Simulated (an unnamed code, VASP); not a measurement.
# Two plane-wave programs on Cu6H

```
Cu H
1.0
     5.13324    0.00000    0.00000
     0.00000    5.13324    0.00000
     0.00000    0.00000   21.52891
Cu H
12 2
Direct
  0.25000 0.25000 0.18580
  0.25000 0.75000 0.18580
  0.75000 0.25000 0.18580
  0.75000 0.75000 0.18580
  0.00000 0.00000 0.26776
  0.00000 0.50000 0.26776
  0.50000 0.00000 0.26776
  0.50000 0.50000 0.26776
  0.25000 0.25000 0.34971
  0.25000 0.75000 0.34971
  0.75000 0.25000 0.34971
  0.75000 0.75000 0.34971
  0.13497 0.00000 0.51693
  0.36503 0.00000 0.51693
```

Alike in both runs: task single point; functional PBE; k mesh 5 × 5 × 1; occupations gaussian, width 0.1 eV; no spin polarisation.

|  | VASP | unnamed code |
| --- | --- | --- |
| version | VASP 6.6.1 | unnamed code |
| potentials or method | VASP PAW PBE potentials, release 64 (Cu, H) | scalar-relativistic, plane waves, PAW |
| plane-wave cutoff (eV) | 520 | 420 |
| valence electrons in the cell | 134 | 230 |

|  | VASP | unnamed code | unnamed code less VASP |
| --- | --- | --- | --- |
| gap on the k mesh at the Fermi level (eV) | none | none | - |
| rms of the force components (eV/Å) | 1.015 | 1.015 | -0.0001 |

Atom by atom the forces differ by 0.011 eV/Å (rms over components). A gap of «none» marks a metal or a gap that the smearing closes. VASP's potentials hold 134 valence electrons a cell and the unnamed code's 230, so a difference there can come from the potentials and not from the codes.

Cost of the runs:

- unnamed code: 17 s of wall time on 4 threads of an Arm Neoverse V2, started by `dft run input.yaml --threads 4 --pin off --max-ram 12288MiB --backend cpu --events-out ev --progress --plain --runs-dir out`.

Each run was timed once on a host shared with other jobs, which can slow it. A run may also have computed things that aren't shown. The unnamed code was a development build.
